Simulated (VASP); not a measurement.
# NbTe (F-43m) in VASP: single point with PBE

Aim: the single point of NbTe with PBE.

Everything below comes from runs of VASP 6.6.1. Logs are shortened: lines on timing, memory, paths and dates and some standing lists are left out, and cuts for length are marked.

**1. The cell of the first run**

It takes space group F-43m (No. 216, cubic). Conventional cell: a = 6.369 Å, b = 6.369 Å, c = 6.369 Å, α = 90.00°, β = 90.00°, γ = 90.00°. Within 3.6 Å of Nb (site symmetry -43m) lie 4 Te at 2.76 Å. Te (site symmetry -43m) has 4 Nb at 2.76 Å within 3.6 Å.

**2. Single point, PBE, collinear spin**

INCAR

```
PREC = Accurate ; ENCUT = 520
EDIFF = 1E-6 ; ISMEAR = 0
SIGMA = 0.05 ; LREAL = False
LASPH = True ; NELM = 150
ALGO = Normal ; ISIF = 2
LWAVE = False ; LCHARG = False
ISPIN = 2 ; MAGMOM = 2 -2 0 0
LORBIT = 11 ; LMAXMIX = 4
GGA = PE ; NBANDS = 31
```

KPOINTS

```
regular mesh
0
Gamma
  10 10 5
```

POSCAR

```
NbTe
1.0
    0.0000000000      3.1846619175      3.1846619175
    3.1846619175      0.0000000000      3.1846619175
    6.3693238350      6.3693238350      0.0000000000
Nb Te
2 2
Direct
    0.0000000000      0.0000000000      0.0000000000
    0.0000000000      0.0000000000      0.5000000000
    0.2500000000      0.2500000000      0.1250000000
    0.2500000000      0.2500000000      0.6250000000
```

Potentials or basis: VASP PAW PBE potentials, release 64 (Nb_sv, Te).

On the command line:

```
cat potpaw_PBE.64/Nb_sv/POTCAR potpaw_PBE.64/Te/POTCAR > POTCAR
mpirun -np 1 vasp_std > vasp.out
```

OUTCAR:

```text
PREC = Accurate
   ENCUT = 520
   EDIFF = 1E-6
   ISMEAR = 0
   LREAL = False
   LASPH = True
   NELM = 150
   ISIF = 2
   ISPIN = 2
   LORBIT = 11
   GGA = PE

 ion  position               nearest neighbor table
   1  0.000  0.000  0.000-   3 2.76   4 2.76   3 2.76   3 2.76
   2  0.000  0.000  0.500-   3 2.76   4 2.76   4 2.76   4 2.76
   3  0.250  0.250  0.125-   1 2.76   1 2.76   1 2.76   2 2.76
   4  0.250  0.250  0.625-   2 2.76   2 2.76   1 2.76   2 2.76

  LATTYP: Found a trigonal (rhomboedric) cell.
 ALAT       =     7.8007967011
 COS(alpha) =     0.8333333333

  Lattice vectors:

 A1 = (   6.3693238350,   3.1846619175,  -3.1846619175)
 A2 = (   3.1846619175,   3.1846619175,  -6.3693238350)
 A3 = (   3.1846619175,   6.3693238350,  -3.1846619175)

Analysis of symmetry for initial positions (statically):
=====================================================================
 Subroutine PRICEL returns following result:

  LATTYP: Found a face centered cubic cell.
 ALAT       =     6.3693238350
[... 12 lines left out ...]
 Subroutine GETGRP returns: Found  6 space group operations
 (whereof  6 operations were pure point group operations)
 out of a pool of 12 trial point group operations.

The static configuration has the point symmetry C_3v.

Analysis of symmetry for dynamics (positions and initial velocities):
=====================================================================
 Subroutine PRICEL returns following result:

  LATTYP: Found a face centered cubic cell.
 ALAT       =     6.3693238350
[... 12 lines left out ...]
 Subroutine GETGRP returns: Found  6 space group operations
 (whereof  6 operations were pure point group operations)
 out of a pool of 12 trial point group operations.

The dynamic configuration has the point symmetry C_3v.

Analysis of structural, dynamic, and magnetic symmetry:
=====================================================================
 Subroutine PRICEL returns following result:

  LATTYP: Found a face centered cubic cell.
 ALAT       =     6.3693238350
[... 12 lines left out ...]
 Subroutine GETGRP returns: Found  6 space group operations
 (whereof  6 operations were pure point group operations)
 out of a pool of 12 trial point group operations.

The overall configuration has the point symmetry C_3v.

 Subroutine INISYM returns: Found  6 space group operations
 (whereof  6 operations are pure point group operations),
 and found     2 'primitive' translations

----------------------------------------------------------------------------------------

                                     Primitive cell

  volume of cell :      64.5981

  direct lattice vectors                    reciprocal lattice vectors
     0.000000000  3.184661918  3.184661918    -0.157002537  0.157002537  0.157002537
     3.184661918  0.000000000  3.184661918     0.157002537 -0.157002537  0.157002537
     3.184661918  3.184661918  0.000000000     0.157002537  0.157002537 -0.157002537

  length of vectors
     4.503792075  4.503792075  4.503792075     0.271936371  0.271936371  0.271936371

  position of ions in fractional coordinates (direct lattice)
     0.000000000  0.000000000  0.000000000
     0.250000000  0.250000000  0.250000000

  ion indices of the primitive-cell ions
   primitive index   ion index
                 1           1
                 2           3

----------------------------------------------------------------------------------------

 KPOINTS: regular mesh

Automatic generation of k-mesh.
 Grid dimensions read from file:
 generate k-points for:   10   10    5

 Generating k-lattice:

  Cartesian coordinates                     Fractional coordinates (reciprocal lattice)
    -0.015700254  0.015700254  0.015700254     0.100000000  0.000000000  0.000000000
     0.015700254 -0.015700254  0.015700254     0.000000000  0.100000000  0.000000000
     0.015700254  0.015700254 -0.015700254     0.000000000  0.000000000  0.200000000

  Length of vectors
[... 26 lines left out ...]

 Found     58 irreducible k-points:

 Following reciprocal coordinates:
            Coordinates               Weight
  0.000000  0.000000  0.000000      1.000000
  0.100000  0.000000  0.000000      6.000000
  0.200000  0.000000  0.000000      6.000000
  0.300000  0.000000  0.000000      6.000000
  0.400000  0.000000  0.000000      6.000000
  0.500000  0.000000  0.000000      3.000000
[... 16 lines left out ...]
  0.300000  0.300000  0.000000      6.000000
  0.400000  0.300000  0.000000     12.000000
 [... further k-points ...]
   k-points           NKPTS =     58   k-points in BZ     NKDIM =     58   number of bands    NBANDS=     31
   number of dos      NEDOS =    301   number of ions     NIONS =      4
   total plane-waves  NPLWV =  90720
   dimension x,y,z NGX =    36 NGY =   36 NGZ =   70
   dimension x,y,z NGXF=    72 NGYF=   72 NGZF=  140
   ions per type =               2   2
   NGX,Y,Z   is equivalent  to a cutoff of  13.29, 13.29, 12.92 a.u.
   NGXF,Y,Z  is equivalent  to a cutoff of  26.58, 26.58, 25.84 a.u.
 SYSTEM =  unknown system
   PREC   = accura    normal or accurate (medium, high low for compatibility)
   ISTART =      0    job   : 0-new  1-cont  2-samecut
   ICHARG =      2    charge: 1-file 2-atom 10-const
   ISPIN  =      2    spin polarized calculation?
   LNONCOLLINEAR =      F non collinear calculations
   LSORBIT =      F    spin-orbit coupling
   LASPH  =      T    aspherical Exc in radial PAW
   ENCUT  =  520.0 eV  38.22 Ry    6.18 a.u.   8.37  8.37 16.75*2*pi/ulx,y,z
   NELM   =    150;   NELMIN=  2; NELMDL= -5     # of ELM steps
   EDIFF  = 0.1E-05   stopping-criterion for ELM
   LREAL  =      F    real-space projection
   EDIFFG = 0.1E-04   stopping-criterion for IOM
   NSW    =      0    number of steps for IOM
   IBRION =     -1    ionic relax: 0-MD 1-quasi-New 2-CG
   NFREE  =      0    steps in history (QN), initial steepest desc. (CG)
   ISIF   =      2    stress and relaxation
   ISYM   =      2    0-nonsym 1-usesym 2-fastsym
   POTIM  = 0.5000    time-step for ionic-motion
   TEBEG  =    0.0;   TEEND  =   0.0 temperature during run
   PSTRESS=    0.0 pullay stress
   NELECT =      38.0000    total number of electrons
   NUPDOWN=      -1.0000    fix difference up-down
   EMIN   =  10.00;   EMAX   =-10.00  energy-range for DOS
   EFERMI =   0.00;   METHOD = LEGACY
   ISMEAR =     0;   SIGMA  =   0.05  broadening in eV -4-tet -1-fermi 0-gaus
   EFERMI_NEDOS =   21; number of points for ismear=-14 and -15
   IALGO  =     38    algorithm
   IMIX   =      4    mixing-type and parameters
     AMIX     =   0.40;   BMIX     =  1.00
     AMIX_MAG =   1.60;   BMIX_MAG =  1.00
  volume/ion in A,a.u.               =      32.30       217.96
  Fermi-wavevector in a.u.,A,eV,Ry     =   1.088728  2.057397 16.127373  1.185329
  Thomas-Fermi vector in A             =   2.224916
   LORBIT       =     11    0 simple, 1 ext, 2 COOP (PROOUT), +10 PAW based schemes
   GGA     = PE    functional components
   LHFCALC =     F    Hartree Fock is set to
   AEXX    =    0.0000 exact exchange contribution
   IVDW    =     0    specifies the selected vdW correction
   LEPSILON=     F    determine dielectric tensor
   LRPA    =     F    only Hartree local field effects (RPA)
 spin polarized calculation
 Gauss-broadening in eV      SIGMA  =   0.05
  energy-cutoff  :      520.00
  volume of cell :      129.20
 maximum number of plane-waves:      3525
 NGX is ok and might be reduce to    36
   NGX = 17   NGY = 17   NGZ = 33

 number of electron      37.9999999 magnetization       0.0000000

 number of electron      37.9999999 magnetization      -0.0000000

 Free energy of the ion-electron system (eV)
  ---------------------------------------------------
  ext. energy  EPLUGINS =         0.00000000
  ---------------------------------------------------
  free energy    TOTEN  =       -24.50082231 eV

  energy without entropy =      -24.49650663  energy(sigma->0) =      -24.49866447

 E-fermi :   6.0258     XC(G=0):  -9.1486

 val. band max:        6.0102527457   @ k =  -0.2000   0.3000   0.2000
 cond. band min:       6.0293173448   @ k =   0.3000   0.1000   0.0000
 fundamental gap:      0.0190645991
 Fermi energy:         6.0257964209

 spin component 1

 k-point     1 :       0.0000    0.0000    0.0000
  band No.  band energies     occupation
      1     -49.5837      1.00000
      2     -48.6485      1.00000
      3     -25.7652      1.00000
      4     -25.7652      1.00000
      5     -25.7446      1.00000
      6     -24.7102      1.00000
[... 805 lines left out ...]
     30      12.3563      0.00000
     31      12.5855      0.00000

 [... further k-points ...]

 spin component 2

 k-point     1 :       0.0000    0.0000    0.0000
  band No.  band energies     occupation
      1     -49.5837      1.00000
      2     -48.6485      1.00000
      3     -25.7652      1.00000
      4     -25.7652      1.00000
      5     -25.7446      1.00000
      6     -24.7102      1.00000
[... 805 lines left out ...]
     30      12.3563      0.00000
     31      12.5855      0.00000

 [... further k-points ...]

------------------------ aborting loop because EDIFF is reached ----------------------------------------

  FORCE on cell =-STRESS in cart. coord.  units (eV):
  Direction    XX          YY          ZZ          XY          YZ          ZX
  --------------------------------------------------------------------------------------
  -------------------------------------------------------------------------------------
  Total       -0.2595525     -0.2595525     -0.2595525      0.1015664     -0.1015664     -0.1015664
  in kB       -3.2187388     -3.2187388     -3.2187388      1.2595363     -1.2595363     -1.2595363
  external PRESSURE =      -3.2187388 kB  Pullay stress =       0.0000000 kB

 VOLUME and BASIS-vectors are now :
 -----------------------------------------------------------------------------
  energy-cutoff  :      520.00
  volume of cell :      129.20
      direct lattice vectors                 reciprocal lattice vectors
     0.000000000  3.184661918  3.184661918    -0.157002537  0.157002537  0.157002537
     3.184661918  0.000000000  3.184661918     0.157002537 -0.157002537  0.157002537
     6.369323835  6.369323835  0.000000000     0.078501268  0.078501268 -0.078501268

 POSITION                                       TOTAL-FORCE (eV/Angst)
 -----------------------------------------------------------------------------------
      0.00000      0.00000      0.00000         0.114561      0.114561     -0.114561
      3.18466      3.18466      0.00000         0.114561      0.114561     -0.114561
      1.59233      1.59233      1.59233        -0.114561     -0.114561      0.114561
      4.77699      4.77699      1.59233        -0.114561     -0.114561      0.114561
 -----------------------------------------------------------------------------------
    total drift:                                0.000035      0.000035     -0.000031

  FREE ENERGIE OF THE ION-ELECTRON SYSTEM (eV)
  ---------------------------------------------------
  free  energy   TOTEN  =       -24.5008223118 eV

  energy  without entropy=      -24.4965066334  energy(sigma->0) =      -24.49866447

 total charge

# of ion       s       p       d       tot
------------------------------------------
    1        2.140   5.947   2.578  10.666
    2        2.140   5.947   2.578  10.666
    3        1.332   2.094   0.075   3.501
    4        1.332   2.094   0.075   3.501
--------------------------------------------------
tot          6.944  16.082   5.307  28.334

 magnetization (x)

# of ion       s       p       d       tot
------------------------------------------
    1        0.018   0.011   1.384   1.413
    2       -0.018  -0.011  -1.384  -1.413
    3       -0.006  -0.048   0.024  -0.031
    4        0.006   0.048  -0.024   0.031
--------------------------------------------------
tot          0.000   0.000   0.000   0.000
```

Wall time 15 min (1 thread of Intel Xeon 8259CL, shared host); peak memory 0.57 GiB.

Results:

```
Free energy                                           : -24.5008 eV
Pressure                                              : -0.3 GPa
Band gap on the k mesh                                : zero (filled and empty bands overlap)
Net moment                                            : 0.00 μB per cell
Site moments                                          : Nb +1.41, -1.41; Te -0.03, +0.03 μB
Valence electrons inside the program's atomic spheres : Nb 10.67; Te 3.50
```

Caveat: spin-orbit coupling is left out, which moves the levels of the heavy elements.
